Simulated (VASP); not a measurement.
# Ir4Pt (F-43m) in VASP: a series of runs, part 2 of 2

VASP 6.6.1.

### Step 3. Single point, PBE

File INCAR:

```
SYSTEM = Ir4Pt
ALGO = Normal
EDIFF = 1E-6
ENCUT = 500
GGA = PE
GGA_COMPAT = .False.
ISIF = 2
ISMEAR = 0
LASPH = .True.
LCHARG = .True.
LELF = .True.
LREAL = .False.
LVHAR = .True.
LWAVE = .False.
NBANDS = 31
NELM = 120
PREC = Accurate
SIGMA = 0.2
```

File KPOINTS:

```
k-points
0
Gamma
  4 4 4
  0 0 0
```

File POSCAR:

```
Ir4Pt
1.0
    0.0000000000      3.6162416559      3.6162416559
    3.6162416559      0.0000000000      3.6162416559
    3.6162416559      3.6162416559      0.0000000000
Ir Pt
4 1
Direct
    0.8751129216      0.8751129216      0.8751129216
    0.8751129216      0.8751129216      0.3746612352
    0.8751129216      0.3746612352      0.8751129216
    0.3746612352      0.8751129216      0.8751129216
    0.5000000000      0.5000000000      0.5000000000
```

Potentials or basis: VASP PAW PBE potentials, release 64 (Ir, Pt).

Command:

```sh
cat potpaw_PBE.64/Ir/POTCAR potpaw_PBE.64/Pt/POTCAR > POTCAR
mpirun -np 1 vasp_std > vasp.out
```

OUTCAR:

```text
SYSTEM = Ir4Pt
   EDIFF = 1E-6
   ENCUT = 500
   GGA = PE
   ISIF = 2
   ISMEAR = 0
   LASPH = .True.
   LREAL = .False.
   NELM = 120
   PREC = Accurate

 ion  position               nearest neighbor table
   1  0.875  0.875  0.875-   2 2.55   3 2.55   4 2.55   2 2.56   3 2.56   4 2.56   5 3.00   5 3.00
                             5 3.00
   2  0.875  0.875  0.375-   1 2.55   3 2.55   4 2.55   1 2.56   3 2.56   4 2.56   5 3.00   5 3.00
                             5 3.00
   3  0.875  0.375  0.875-   1 2.55   2 2.55   4 2.55   2 2.56   1 2.56   4 2.56   5 3.00   5 3.00
                             5 3.00
   4  0.375  0.875  0.875-   1 2.55   2 2.55   3 2.55   1 2.56   2 2.56   3 2.56   5 3.00   5 3.00
                             5 3.00
   5  0.500  0.500  0.500-   2 3.00   3 3.00   4 3.00   1 3.00   3 3.00   4 3.00   1 3.00   2 3.00
                             4 3.00   1 3.00   2 3.00   3 3.00

  LATTYP: Found a face centered cubic cell.
 ALAT       =     7.2324833118

  Lattice vectors:

 A1 = (   0.0000000000,   3.6162416559,   3.6162416559)
 A2 = (   3.6162416559,   0.0000000000,   3.6162416559)
[... 165 lines left out ...]

 E-fermi :   6.3789     XC(G=0): -11.8774

 val. band max:        6.3691260167   @ k =  -0.2500   0.5000   0.2500
 cond. band min:       6.4681784189   @ k =   0.2500   0.0000   0.0000
 fundamental gap:      0.0990524022
 Fermi energy:         6.3789468704

 k-point     1 :       0.0000    0.0000    0.0000
  band No.  band energies     occupation
      1      -3.5045      2.00000
      2      -0.5898      2.00000
      3      -0.0941      2.00000
      4      -0.0941      2.00000
      5      -0.0941      2.00000
      6       1.4603      2.00000
[... 261 lines left out ...]
     30      12.6070      0.00000
     31      12.8826      0.00000

------------------------ aborting loop because EDIFF is reached ----------------------------------------

  FORCE on cell =-STRESS in cart. coord.  units (eV):
  Direction    XX          YY          ZZ          XY          YZ          ZX
  --------------------------------------------------------------------------------------
  -------------------------------------------------------------------------------------
  Total        0.1844463      0.1844463      0.1844463      0.0000000      0.0000000     -0.0000000
  in kB        3.1244826      3.1244826      3.1244826      0.0000000      0.0000000     -0.0000000
  external PRESSURE =       3.1244826 kB  Pullay stress =       0.0000000 kB

 VOLUME and BASIS-vectors are now :
 -----------------------------------------------------------------------------
  energy-cutoff  :      500.00
  volume of cell :       94.58
      direct lattice vectors                 reciprocal lattice vectors
     0.000000000  3.616241656  3.616241656    -0.138265096  0.138265096  0.138265096
     3.616241656  0.000000000  3.616241656     0.138265096 -0.138265096  0.138265096
     3.616241656  3.616241656  0.000000000     0.138265096  0.138265096 -0.138265096

 POSITION                                       TOTAL-FORCE (eV/Angst)
 -----------------------------------------------------------------------------------
      6.32924      6.32924      6.32924         0.019185      0.019185      0.019185
      4.51949      4.51949      6.32924        -0.019185     -0.019185      0.019185
      4.51949      6.32924      4.51949        -0.019185      0.019185     -0.019185
      6.32924      4.51949      4.51949         0.019185     -0.019185     -0.019185
      3.61624      3.61624      3.61624        -0.000000     -0.000000     -0.000000
 -----------------------------------------------------------------------------------
    total drift:                                0.000000      0.000000      0.000000

  FREE ENERGIE OF THE ION-ELECTRON SYSTEM (eV)
  ---------------------------------------------------
  free  energy   TOTEN  =       -36.7359415783 eV

  energy  without entropy=      -36.5431236931  energy(sigma->0) =      -36.63953264
```

OSZICAR:

```text
N       E                     dE             d eps       ncg     rms          rms(c)
DAV:   1     0.432438525762E+03    0.43244E+03   -0.19985E+04   496   0.139E+03
DAV:   2    -0.897455107462E+01   -0.44141E+03   -0.41696E+03   496   0.409E+02
DAV:   3    -0.377703492591E+02   -0.28796E+02   -0.24581E+02   621   0.101E+02
DAV:   4    -0.389259260876E+02   -0.11556E+01   -0.11341E+01   561   0.228E+01
DAV:   5    -0.389583991583E+02   -0.32473E-01   -0.32455E-01   582   0.307E+00    0.277E+01
DAV:   6    -0.369911698981E+02    0.19672E+01   -0.44114E+00   567   0.167E+01    0.129E+01
DAV:   7    -0.369100001666E+02    0.81170E-01   -0.12521E+00   671   0.107E+01    0.575E+00
DAV:   8    -0.367665911169E+02    0.14341E+00   -0.68574E-01   681   0.678E+00    0.357E+00
DAV:   9    -0.367367299338E+02    0.29861E-01   -0.68231E-02   517   0.196E+00    0.791E-01
DAV:  10    -0.367358575332E+02    0.87240E-03   -0.42186E-03   545   0.461E-01    0.746E-02
DAV:  11    -0.367359256410E+02   -0.68108E-04   -0.17748E-04   555   0.882E-02    0.365E-02
DAV:  12    -0.367359397371E+02   -0.14096E-04   -0.29227E-05   555   0.461E-02    0.751E-03
DAV:  13    -0.367359415620E+02   -0.18249E-05   -0.31505E-06   458   0.128E-02    0.543E-03
DAV:  14    -0.367359415783E+02   -0.16257E-07   -0.92308E-07   364   0.868E-03
   1 F= -.36735942E+02 E0= -.36639533E+02  d E =-.192818E+00
```

Wall time 33 s (1 thread of Intel Xeon 8481C, shared host); peak memory 0.24 GiB.

Results:

- Free energy: -36.7359 eV
- Pressure: 0.3 GPa
- Largest force: 0.033 eV/Å
- Band gap on the k mesh: zero (bands 23 and 24 overlap by 0.47 eV)

Forces on the atoms (eV/Å):
```
Ir   0.019  0.019  0.019
Ir  -0.019 -0.019  0.019
Ir  -0.019  0.019 -0.019
Ir   0.019 -0.019 -0.019
Pt   0.000  0.000  0.000
```

Levels at points of the mesh, in eV from the Fermi level:
| k point | band 21 | band 22 | band 23 | band 24 | band 25 | band 26 |
| --- | --- | --- | --- | --- | --- | --- |
| (0.00, 0.00, 0.00) | -0.09 | 0.30 | 0.30 | 1.45 | 2.80 | 2.80 |
| (0.50, 0.00, 0.00) | -0.65 | -0.37 | -0.11 | -0.11 | 0.12 | 0.12 |
| (0.50, 0.50, 0.00) | -0.97 | -0.97 | -0.26 | -0.08 | -0.04 | -0.04 |

Caveat: the k points lie up to 0.38 Å⁻¹ apart; spin-orbit coupling is left out, which moves the levels of the heavy elements.

The gap in the log of VASP goes by the Fermi energy; the results here count the filled bands.